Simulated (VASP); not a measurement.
Wanted: the native input for a VASP 6.6.1 run.

```yaml
Task: single point
Functional: PBE
Potentials_or_basis: VASP PAW PBE potentials, release 64 (Si)
Cutoff: 520 eV
k_mesh: 10 × 10 × 6
Occupations: gaussian, width 0.03 eV
Spin: no spin polarisation
Dipole_correction: no
Further_INCAR_settings: ALGO = Normal; EDIFF = 1e-06; NBANDS = 26
```

The structure of Si lies in POSCAR:

```
Si
1.0
    6.7232070573     -1.8657693678     -0.0914173985
    6.7232070573      1.8657693678     -0.0914173985
   -0.8088176746      0.0000000000      6.7619220352
Si
8
Direct
    0.0427491161      0.0685752169      0.8741221558
    0.9314247831      0.9572508839      0.1258778442
    0.5449241994      0.5735363720      0.6536328742
    0.4264636280      0.4550758006      0.3463671258
    0.2489950201      0.1767920981      0.0570686657
    0.8232079019      0.7510049799      0.9429313343
    0.7181434453      0.7359080939      0.5855965457
    0.2640919061      0.2818565547      0.4144034543
```

This cell differs from its parent crystal: atoms displaced along a vibrational mode, the cell strained.

These files were run (other wordings do the same):

INCAR

```
SYSTEM = Si
  ALGO = Normal
  EDIFF = 1E-6
  ENCUT = 520
  GGA = PE
  ISIF = 2
  ISMEAR = 0
  LASPH = .TRUE.
  LCHARG = .TRUE.
  LELF = .TRUE.
  LREAL = .FALSE.
  LVHAR = .TRUE.
  LWAVE = .FALSE.
  NBANDS = 26
  NELM = 60
  PREC = Accurate
  SIGMA = 0.03
```

KPOINTS

```
k-points
0
G
  10 10 6
  0 0 0
```

Potentials or basis: VASP PAW PBE potentials, release 64 (Si).

The run is started by

```sh
$ cat potpaw_PBE.64/Si/POTCAR > POTCAR
$ mpirun -np 1 vasp_std > vasp.out
```

It gave:

```json
{
 "Pressure": "0.1 GPa",
 "Largest force": "0.798 eV/Å",
 "Band gap on the k mesh": "0.38 eV (least direct gap 0.95 eV)"
}
```

Caveat: the cell differs from its parent crystal (atoms displaced along a vibrational mode, the cell strained); the stress differs along the axes, from -9 to 5 GPa.

It took 24 min on 1 thread of Intel Xeon 8259CL, with other jobs on the host, peak memory 0.73 GiB.
